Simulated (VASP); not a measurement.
Runs of VASP 6.6.1 on GePtS3. The structure is that of space group Pm-3m (No. 221), or close to it. The cells are those of the table. 

```csv
task,cell,k mesh,cutoff (eV),gap on the mesh (eV),pressure (GPa)
relaxation of cell and atoms,"relaxed from a = 4.717 Å, 5 atoms",8 × 8 × 8,600,none,0.0
single point,"a = 4.721 Å, 5 atoms",8 × 8 × 8,500,none,-0.2
single point,"a = 4.499 Å, 5 atoms",4 × 4 × 4,500,none,(a)
single point,"a = 4.721 Å, 5 atoms",8 × 8 × 8,520,none,-0.1
```

Alike in all rows: level PBE; potentials or basis VASP PAW PBE potentials, release 64 (Ge_d, Pt, S); no spin polarisation; smearing gaussian 0.1 eV.

**Question.** Estimate the missing entries.

**Answer.** (a) 16.7.

Caveats: spin-orbit coupling is left out, which moves the levels of the heavy elements; the cell stands under pressure (at least some runs).

A k mesh can miss the band edges, and the runs leave out spin-orbit coupling on Ge, Pt.

A gap of «none» marks levels without a gap at the run's occupations.

Wall times with 5 atoms in the input: PBE single point (3 runs), 28 s to 2.1 min each; PBE cell relaxation, 5.5 min. They ran on one MPI rank of Intel Xeon 8481C. Launch command: `mpirun -np 1 vasp_std > vasp.out`. The times give a sense of scale, and aren't a controlled comparison. The hosts were shared with other jobs.
